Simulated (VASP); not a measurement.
Input of a VASP 6.6.1 run:

Contents of INCAR:

```
SYSTEM = SiC
PREC = Accurate
ENCUT = 520
EDIFF = 1E-7
ISMEAR = 0
SIGMA = 0.01
LREAL = .FALSE.
LASPH = .TRUE.
NELM = 120
ALGO = Normal
ISIF = 2
LWAVE = .FALSE.
LCHARG = .FALSE.
GGA = CA
IBRION = 2
NSW = 50
EDIFFG = -0.002
GGA_COMPAT = .FALSE.
NELMIN = 4
```

File KPOINTS:

```
regular mesh
0
G
  8 8 4
  0 0 0
```

POSCAR

```
SiC
1.0
    3.0410799538      0.0000000000      0.0000000000
   -1.5205399769      2.6336524949      0.0000000000
    0.0000000000      0.0000000000      4.9908338809
Si C
2 2
Direct
    0.3333333333      0.6666666667      0.0045956371
    0.6666666667      0.3333333333      0.5045956371
    0.3333333333      0.6666666667      0.3804043629
    0.6666666667      0.3333333333      0.8804043629
```

Potentials or basis: VASP PAW LDA potentials, release 64 (Si, C).

Launch:

```console
$ cat potpaw_LDA.64/Si/POTCAR potpaw_LDA.64/C/POTCAR > POTCAR
$ mpirun -np 1 vasp_std > vasp.out
```

Problem. Predict the band gap on the k mesh.

Solution. 2.36 eV (least direct gap 3.94 eV).

Stress tensor (GPa, compression positive):
```
4.03 0.00 0.00
0.00 4.03 0.00
0.00 0.00 3.93
```

A k mesh can miss the band edges.

Cost: the LDA relaxation behind this (4 atoms in its input) needed 8.6 s on one MPI rank of Intel Xeon 8481C. The host was shared, so the time is rough.
